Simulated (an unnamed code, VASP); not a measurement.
# YbZr4Pb in VASP and in the unnamed code

Contents of POSCAR:

```
YbZr4Pb
1.0
    0.0000000000      3.8898920000      3.8898920000
    3.8898920000      0.0000000000      3.8898920000
    3.8898920000      3.8898920000      0.0000000000
Zr Pb Yb
4 1 1
Direct
    0.3741300000      0.3741300000      0.3741300000
    0.8776100000      0.3741300000      0.3741300000
    0.3741300000      0.3741300000      0.8776100000
    0.3741300000      0.8776100000      0.3741300000
    0.0000000000      0.0000000000      0.0000000000
    0.7500000000      0.7500000000      0.7500000000
```

Contents of INCAR.step1:

```
PREC = Accurate ; ENCUT = 520
ISMEAR = 1 ; SIGMA = 0.292
LREAL = F ; LASPH = T
NELM = 100 ; NBANDS = 52
GGA = PE ; ALGO = Normal
EDIFF = 1E-4 ; LWAVE = T
LCHARG = F
```

INCAR.step2

```
PREC = Accurate ; ENCUT = 520
EDIFF = 1E-7 ; ISMEAR = 1
SIGMA = 0.292 ; LREAL = F
LASPH = T ; NELM = 100
ALGO = Normal ; ISIF = 2
LWAVE = F ; LCHARG = T
METAGGA = R2SCAN ; LMIXTAU = T
LELF = T ; LVHAR = T
NBANDS = 52 ; ISTART = 1
```

KPOINTS

```
regular mesh
0
Gamma
  5 5 5
```

Input for the unnamed code:

```yaml
crystal:
  lattice:
    - [0.0, 3.889892, 3.889892]
    - [3.889892, 0.0, 3.889892]
    - [3.889892, 3.889892, 0.0]
  atoms:
    - { symbol: Zr, position: [0.37413, 0.37413, 0.37413] }
    - { symbol: Zr, position: [0.87761, 0.37413, 0.37413] }
    - { symbol: Zr, position: [0.37413, 0.37413, 0.87761] }
    - { symbol: Zr, position: [0.37413, 0.87761, 0.37413] }
    - { symbol: Pb, position: [0.0, 0.0, 0.0] }
    - { symbol: Yb, position: [0.75, 0.75, 0.75] }
kpoints:
  mp_grid: { grid: [5, 5, 5], shift: [0, 0, 0] }
  band_path:
    path:
      - [0.0, 0.0, 0.0]
      - [-0.5, -0.5, 0.0]
      - [-0.375, -0.375, 0.25]
      - [-0.375, 0.0, 0.375]
      - [0.0, 0.0, 0.0]
      - [0.0, 0.0, 0.5]
      - [-0.5, -0.25, 0.25]
      - [-0.5, -0.5, 0.0]
    npoints: 8
magnetization:
  spin_polarized: false
scf:
  occupations: { method: methfessel_paxton, width: 0.292 }
  lower_state_search: "off"
  max_iter: 200
hamiltonian:
  pseudopotentials: { kind: paw }
  xc: r2scan
basis:
  ecutwfc: 500
  fft_grid_basis: typed
output:
  forces: true
  stress: true
  eigenvalues: true
  bader: true
  populations: true
  elf: true
  write_potential: true
  volumetric_format: npy
  dos:
    e_range: [-12, 8]
    de: 0.05
    projected: { site_lists: { Pb: [Pb], Yb: [Yb], Zr: [Zr] } }
checkpoint:
  read: saved_state
```

Alike in both runs: task single point; functional r2SCAN; k mesh 5 × 5 × 5; occupations methfessel-paxton of order 1, width 0.292 eV; no spin polarisation.

|  | VASP | unnamed code |
| --- | --- | --- |
| version | VASP 6.6.1 | unnamed code |
| potentials or method | VASP PAW PBE potentials, release 64 (Zr_sv, Pb_d, Yb) | PAW plane waves |
| plane-wave cutoff (eV) | 520 | 500 |
| valence electrons in the cell | 86 | 86 |

VASP gave:

- pressure (GPa): 24.1
- rms of the force components (eV/Å): 0.627

Question: Which values does the unnamed code return?

Answer: Pressure (GPa): 23.6; rms of the force components (eV/Å): 0.621.

VASP's potentials were made for PBE, not for r2SCAN. Atom by atom the forces differ by 0.006 eV/Å (rms over components).

Spin-orbit coupling is off throughout.
